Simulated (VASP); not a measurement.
Input of a VASP 6.6.1 run:

POSCAR

```
Sn4Pd
1.0
    3.1773196638     -5.6452580866      0.0000000000
    3.1773196638      5.6452580866      0.0000000000
    0.0000000000      0.0000000000      6.3022569832
Sn Pd
8 2
Direct
    0.9579200000      0.7045400000      0.8301000000
    0.0420800000      0.2954600000      0.8301000000
    0.7045400000      0.9579200000      0.1699000000
    0.2954600000      0.0420800000      0.1699000000
    0.5420800000      0.7954600000      0.6699000000
    0.4579200000      0.2045400000      0.6699000000
    0.7954600000      0.5420800000      0.3301000000
    0.2045400000      0.4579200000      0.3301000000
    0.5000000000      0.5000000000      0.0000000000
    0.0000000000      0.0000000000      0.5000000000
```

INCAR.step1

```
SYSTEM = Sn4Pd
ALGO = Normal
EDIFF = 1E-4
ENCUT = 520
GGA = PE
ISMEAR = -1
LASPH = .True.
LCHARG = .False.
LREAL = .False.
LWAVE = .True.
NBANDS = 77
NELM = 80
PREC = Accurate
SIGMA = 0.02
```

File INCAR.step2:

```
SYSTEM = Sn4Pd
ALGO = Normal
EDIFF = 1E-6
ENCUT = 520
ISIF = 2
ISMEAR = -1
ISTART = 1
IVDW = 12
LASPH = .True.
LCHARG = .False.
LMIXTAU = .True.
LREAL = .False.
LWAVE = .False.
METAGGA = R2SCAN
NBANDS = 77
NELM = 80
PREC = Accurate
SIGMA = 0.02
VDW_A1 = 0.49484001
VDW_A2 = 5.73083694
VDW_S6 = 1.0
VDW_S8 = 0.78981345
```

KPOINTS

```
k-points
0
Gamma
  5 5 4
  0 0 0
```

Potentials or basis: VASP PAW PBE potentials, release 64 (Sn_d, Pd).

Launch:

```console
$ cat potpaw_PBE.64/Sn_d/POTCAR potpaw_PBE.64/Pd/POTCAR > POTCAR
$ cp INCAR.step1 INCAR
$ mpirun -np 1 vasp_std > vasp.out
$ cp INCAR.step2 INCAR
$ mpirun -np 1 vasp_std > vasp.out
```

(1) Predict the pressure.

(2) What does it give for the dispersion energy per atom?

Answers

(1) 4.0 GPa.

(2) -0.217 eV.

Caveat: the cell stands under pressure; the PAW data sets were made with another functional, which shifts forces and pressure a little.

The r2SCAN+D3(BJ) single point behind this (10 atoms in its input) took 49 min (wall time) on one MPI rank of virtual AMD Turin. The host was shared with other jobs, which can slow a run.
